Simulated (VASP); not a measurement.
# ZnSe in VASP: single point with HSE06

Aim: the single point of ZnSe with HSE06.

Program: VASP 6.6.1. These are calculated values, not measurements. Logs are shortened: lines on timing, memory, paths and dates and some standing lists are left out, and cuts for length are marked.

## Step 1: The cell of the first run

The cell holds a slab with vacuum, 2 atoms: a = 4.081 Å, b = 4.081 Å, c = 24.600 Å, α = 90.00°, β = 90.00°, γ = 120.00°.

## Step 2: Single point, HSE06

The input, POSCAR:

```
ZnSe
1.0
    4.0806099660      0.0000000000      0.0000000000
   -2.0403049830      3.5339118935      0.0000000000
    0.0000000000      0.0000000000     24.6000000000
Zn Se
1 1
Direct
    0.3333333333      0.6666666667      0.3332847336
    0.6666666667      0.3333333333      0.3333819331
```

The input, INCAR.step1:

```
SYSTEM = ZnSe
PREC = Accurate
ENCUT = 400
EDIFF = 1E-5
ISMEAR = -1
SIGMA = 0.02
LREAL = .FALSE.
LASPH = .TRUE.
NELM = 120
ALGO = Normal
ISIF = 2
LWAVE = .TRUE.
LCHARG = .FALSE.
LDIPOL = .TRUE.
IDIPOL = 3
DIPOL = 0.5 0.5 0.333
GGA = PE
NBANDS = 16
GGA_COMPAT = .FALSE.
NELMDL = -8
```

The input, INCAR.step2:

```
SYSTEM = ZnSe
PREC = Accurate
ENCUT = 400
EDIFF = 1E-6
ISMEAR = -1
SIGMA = 0.02
LREAL = .FALSE.
LASPH = .TRUE.
NELM = 120
ALGO = Normal
ISIF = 2
LWAVE = .FALSE.
LCHARG = .FALSE.
LDIPOL = .TRUE.
IDIPOL = 3
DIPOL = 0.5 0.5 0.333
GGA = PE
LHFCALC = .TRUE.
HFSCREEN = 0.2079
PRECFOCK = Normal
ISTART = 1
NBANDS = 16
GGA_COMPAT = .FALSE.
```

The input, KPOINTS:

```
regular mesh
0
G
  6 6 1
  0 0 0
```

Potentials or basis: VASP PAW PBE potentials, release 64 (Zn, Se).

On the command line:

```bash
$ cat potpaw_PBE.64/Zn/POTCAR potpaw_PBE.64/Se/POTCAR > POTCAR
$ cp INCAR.step1 INCAR
$ mpirun -np 1 vasp_std > vasp.out
$ cp INCAR.step2 INCAR
$ mpirun -np 1 vasp_std > vasp.out
```

OUTCAR:

```text
SYSTEM = ZnSe
   PREC = Accurate
   ENCUT = 400
   EDIFF = 1E-6
   ISMEAR = -1
   LREAL = .FALSE.
   LASPH = .TRUE.
   NELM = 120
   ISIF = 2
   GGA = PE
   LHFCALC = .TRUE.
   HFSCREEN = 0.2079
   PRECFOCK = Normal
   ISTART = 1

 ion  position               nearest neighbor table
   1  0.333  0.667  0.333-   2 2.36   2 2.36   2 2.36
   2  0.667  0.333  0.333-   1 2.36   1 2.36   1 2.36

  LATTYP: Found a hexagonal cell.
 ALAT       =     4.0806099660
 C/A-ratio  =     6.0285104935

  Lattice vectors:

 A1 = (   4.0806099660,   0.0000000000,   0.0000000000)
 A2 = (  -2.0403049830,   3.5339118935,   0.0000000000)
 A3 = (   0.0000000000,   0.0000000000,  24.6000000000)

Analysis of symmetry for initial positions (statically):
=====================================================================
 Subroutine PRICEL returns:
 Original cell was already a primitive cell.

 Routine SETGRP: Setting up the symmetry group for a
 hexagonal supercell.

 Subroutine GETGRP returns: Found  6 space group operations
 (whereof  6 operations were pure point group operations)
 out of a pool of 24 trial point group operations.

The static configuration has the point symmetry C_3v.

Analysis of symmetry for dynamics (positions and initial velocities):
=====================================================================
 Subroutine PRICEL returns:
 Original cell was already a primitive cell.

 Routine SETGRP: Setting up the symmetry group for a
 hexagonal supercell.

 Subroutine GETGRP returns: Found  6 space group operations
 (whereof  6 operations were pure point group operations)
 out of a pool of 24 trial point group operations.

The dynamic configuration has the point symmetry C_3v.

 Subroutine INISYM returns: Found  6 space group operations
 (whereof  6 operations are pure point group operations),
 and found     1 'primitive' translations

----------------------------------------------------------------------------------------

                                     Primitive cell

  volume of cell :     354.7447

  direct lattice vectors                    reciprocal lattice vectors
     4.080609966  0.000000000  0.000000000     0.245061402  0.141486267  0.000000000
    -2.040304983  3.533911894  0.000000000     0.000000000  0.282972533  0.000000000
     0.000000000  0.000000000 24.600000000     0.000000000  0.000000000  0.040650407

  length of vectors
     4.080609966  4.080609966 24.600000000     0.282972533  0.282972533  0.040650407

  position of ions in fractional coordinates (direct lattice)
     0.333333333  0.666666667  0.333284734
     0.666666667  0.333333333  0.333381933

  ion indices of the primitive-cell ions
   primitive index   ion index
                 1           1
                 2           2

----------------------------------------------------------------------------------------

 KPOINTS: regular mesh

Automatic generation of k-mesh.
 Grid dimensions read from file:
 generate k-points for:    6    6    1

 Generating k-lattice:

  Cartesian coordinates                     Fractional coordinates (reciprocal lattice)
     0.040843567  0.023581044  0.000000000     0.166666667  0.000000000  0.000000000
     0.000000000  0.047162089  0.000000000     0.000000000  0.166666667  0.000000000
     0.000000000  0.000000000  0.040650407     0.000000000  0.000000000  1.000000000

  Length of vectors
     0.047162089  0.047162089  0.040650407

  Shift w.r.t. Gamma in fractional coordinates (k-lattice)
     0.000000000  0.000000000  0.000000000

 Subroutine IBZKPT returns following result:
 ===========================================

 Found      7 irreducible k-points:

 Following reciprocal coordinates:
            Coordinates               Weight
  0.000000  0.000000  0.000000      1.000000
  0.166667  0.000000  0.000000      6.000000
  0.333333  0.000000  0.000000      6.000000
  0.500000  0.000000  0.000000      3.000000
  0.166667  0.166667  0.000000      6.000000
  0.333333  0.166667  0.000000     12.000000
  0.333333  0.333333  0.000000      2.000000
   k-points           NKPTS =      7   k-points in BZ     NKDIM =     36   number of bands    NBANDS=     16
   number of dos      NEDOS =    301   number of ions     NIONS =      2
   total plane-waves  NPLWV = 125440
   dimension x,y,z NGX =    28 NGY =   28 NGZ =  160
   dimension x,y,z NGXF=    56 NGYF=   56 NGZF=  320
   ions per type =               1   1
   NGX,Y,Z   is equivalent  to a cutoff of  11.41, 11.41, 10.81 a.u.
   NGXF,Y,Z  is equivalent  to a cutoff of  22.81, 22.81, 21.63 a.u.
 SYSTEM =  ZnSe
   PREC   = accura    normal or accurate (medium, high low for compatibility)
   ISTART =      1    job   : 0-new  1-cont  2-samecut
   ICHARG =      0    charge: 1-file 2-atom 10-const
   ISPIN  =      1    spin polarized calculation?
   LNONCOLLINEAR =      F non collinear calculations
   LSORBIT =      F    spin-orbit coupling
   LASPH  =      T    aspherical Exc in radial PAW
   ENCUT  =  400.0 eV  29.40 Ry    5.42 a.u.   6.65  6.65 40.12*2*pi/ulx,y,z
   NELM   =    120;   NELMIN=  2; NELMDL=  0     # of ELM steps
   EDIFF  = 0.1E-05   stopping-criterion for ELM
   LREAL  =      F    real-space projection
   EDIFFG = 0.1E-04   stopping-criterion for IOM
   NSW    =      0    number of steps for IOM
   IBRION =     -1    ionic relax: 0-MD 1-quasi-New 2-CG
   NFREE  =      0    steps in history (QN), initial steepest desc. (CG)
   ISIF   =      2    stress and relaxation
   ISYM   =      3    0-nonsym 1-usesym 2-fastsym
   POTIM  = 0.5000    time-step for ionic-motion
   TEBEG  =    0.0;   TEEND  =   0.0 temperature during run
   PSTRESS=    0.0 pullay stress
   NELECT =      18.0000    total number of electrons
   NUPDOWN=      -1.0000    fix difference up-down
   EMIN   =  10.00;   EMAX   =-10.00  energy-range for DOS
   EFERMI =   0.00;   METHOD = LEGACY
   ISMEAR =    -1;   SIGMA  =   0.02  broadening in eV -4-tet -1-fermi 0-gaus
   EFERMI_NEDOS =   21; number of points for ismear=-14 and -15
   IALGO  =     38    algorithm
   IMIX   =      1    mixing-type and parameters
     AMIX     =   0.40;   BMIX     =  1.00
     AMIX_MAG =   1.60;   BMIX_MAG =  1.00
  volume/ion in A,a.u.               =     177.37      1196.97
  Fermi-wavevector in a.u.,A,eV,Ry     =   0.606076  1.145317  4.997801  0.367328
  Thomas-Fermi vector in A             =   1.660036
   LORBIT       =      0    0 simple, 1 ext, 2 COOP (PROOUT), +10 PAW based schemes
   GGA     = PE    functional components
   LHFCALC =     T    Hartree Fock is set to
   PRECFOCK=normal    Normal, Fast or Accurate (Low or Medium for compatibility)
   ENCUT4O =  -1.0   cutoff for four orbital integrals eV
   NKREDX  =     1    reduce k-point grid by
   NKREDY  =     1    reduce k-point grid by
   NKREDZ  =     1    reduce k-point grid by
   AEXX    =    0.2500 exact exchange contribution
   HFSCREEN=    0.2079 screening length (either q_TF or 0.3 A-1)
   HFSCREENC=   0.2079 screening length for correlation (either q_TF or 0.3 A-1)
   ENCUTFOCK=  -1.0 apply spherical cutoff to Coloumb kernel
   IVDW    =     0    specifies the selected vdW correction
   LEPSILON=     F    determine dielectric tensor
   LRPA    =     F    only Hartree local field effects (RPA)
 non-spin polarized calculation
  energy-cutoff  :      400.00
  volume of cell :      354.74
 maximum number of plane-waves:      6513
 NGX is ok and might be reduce to    28
  NGX = 20; NGY = 20; NGZ =126

 number of electron      17.9999987 magnetization

 dipolmoment           0.000000      0.000000      0.000405 electrons x Angstroem

 Free energy of the ion-electron system (eV)
  ---------------------------------------------------
  ext. energy  EPLUGINS =         0.00000000
  ---------------------------------------------------
  free energy    TOTEN  =        -6.91028155 eV

  energy without entropy =       -6.91028155  energy(sigma->0) =       -6.91028155

 E-fermi :  -5.1835     XC(G=0):  -1.5648

 val. band max:       -5.6983296142   @ k =   0.0000   0.0000   0.0000
 cond. band min:      -2.7059021006   @ k =   0.0000   0.0000   0.0000
 fundamental gap:      2.9924275136
 Fermi energy:        -5.1834980045

 k-point     1 :       0.0000    0.0000    0.0000
  band No.  band energies     occupation
      1     -18.9262      2.00000
      2     -13.5960      2.00000
      3     -13.5960      2.00000
      4     -13.2489      2.00000
      5     -13.2489      2.00000
      6     -13.1142      2.00000
[... 8 lines left out ...]
     15       1.7934      0.00000
     16       2.1267      0.00000

 k-point     2 :       0.1667    0.0000    0.0000
  band No.  band energies     occupation
      1     -18.7803      2.00000
      2     -13.5769      2.00000
      3     -13.5434      2.00000
      4     -13.2708      2.00000
      5     -13.2512      2.00000
      6     -13.0985      2.00000
[... 8 lines left out ...]
     15       1.8720      0.00000
     16       2.2096      0.00000

 k-point     3 :       0.3333    0.0000    0.0000
  band No.  band energies     occupation
      1     -18.4620      2.00000
      2     -13.4874      2.00000
      3     -13.4310      2.00000
      4     -13.3123      2.00000
      5     -13.2558      2.00000
      6     -13.0517      2.00000
[... 8 lines left out ...]
     15       2.9131      0.00000
     16       2.9896      0.00000

 k-point     4 :       0.5000    0.0000    0.0000
  band No.  band energies     occupation
      1     -18.2869      2.00000
      2     -13.4031      2.00000
      3     -13.3708      2.00000
      4     -13.3320      2.00000
      5     -13.2581      2.00000
      6     -12.9983      2.00000
[... 8 lines left out ...]
     15       3.7358      0.00000
     16       3.7360      0.00000

 k-point     5 :       0.1667    0.1667    0.0000
  band No.  band energies     occupation
      1     -18.5460      2.00000
      2     -13.5357      2.00000
      3     -13.4454      2.00000
      4     -13.2998      2.00000
      5     -13.2571      2.00000
      6     -13.0638      2.00000
[... 8 lines left out ...]
     15       1.9717      0.00000
     16       2.6815      0.00000

 k-point     6 :       0.3333    0.1667    0.0000
  band No.  band energies     occupation
      1     -18.2904      2.00000
      2     -13.4525      2.00000
      3     -13.3505      2.00000
      4     -13.3257      2.00000
      5     -13.2644      2.00000
      6     -12.9709      2.00000
[... 8 lines left out ...]
     15       3.4426      0.00000
     16       3.6721      0.00000

 k-point     7 :       0.3333    0.3333    0.0000
  band No.  band energies     occupation
      1     -18.2030      2.00000
      2     -13.4293      2.00000
      3     -13.3370      2.00000
      4     -13.3276      2.00000
      5     -13.2732      2.00000
      6     -12.8780      2.00000
[... 8 lines left out ...]
     15       4.4873      0.00000
     16       4.5912      0.00000

------------------------ aborting loop because EDIFF is reached ----------------------------------------

 vacuum level on the upper side and lower side of the slab       (xc-potential included)        -0.320        -0.326

  FORCE on cell =-STRESS in cart. coord.  units (eV):
  Direction    XX          YY          ZZ          XY          YZ          ZX
  --------------------------------------------------------------------------------------
  -------------------------------------------------------------------------------------
  Total       -0.0550751     -0.0550751     -0.0727818      0.0000000     -0.0000000      0.0000000
  in kB       -0.2487424     -0.2487424     -0.3287136      0.0000000     -0.0000000      0.0000000
  external PRESSURE =      -0.2753994 kB  Pullay stress =       0.0000000 kB

 VOLUME and BASIS-vectors are now :
 -----------------------------------------------------------------------------
  energy-cutoff  :      400.00
  volume of cell :      354.74
      direct lattice vectors                 reciprocal lattice vectors
     4.080609966  0.000000000  0.000000000     0.245061402  0.141486267  0.000000000
    -2.040304983  3.533911894  0.000000000     0.000000000  0.282972533  0.000000000
     0.000000000  0.000000000 24.600000000     0.000000000  0.000000000  0.040650407

 POSITION                                       TOTAL-FORCE (eV/Angst)
 -----------------------------------------------------------------------------------
     -0.00000      2.35594      8.19880        -0.000000      0.000000      0.001565
      2.04030      1.17797      8.20120         0.000000     -0.000000     -0.001565
 -----------------------------------------------------------------------------------
    total drift:                               -0.000011      0.000007      0.002477

  FREE ENERGIE OF THE ION-ELECTRON SYSTEM (eV)
  ---------------------------------------------------
  free  energy   TOTEN  =        -6.9102815465 eV

  energy  without entropy=       -6.9102815465  energy(sigma->0) =       -6.91028155

 vacuum level on the upper side and lower side of the slab         0.580         0.574
```

Wall time 47 min (1 thread of Oxide Virtual Turin-like, shared host); peak memory 0.44 GiB.

Results:

```yaml
Free_energy: -6.9103 eV
Band_gap_on_the_k_mesh: 2.99 eV
```

Levels at points of the mesh, in eV from the valence-band top:
```csv
k point,band 7,band 8,band 9,band 10,band 11,band 12
"(0.00, 0.00, 0.00)",-1.48,0.00,0.00,2.99,6.06,6.29
"(0.50, 0.00, 0.00)",-4.49,-1.45,-0.19,4.69,5.42,8.71
```

Caveat: the PAW data sets were made with another functional, which shifts forces and pressure a little.
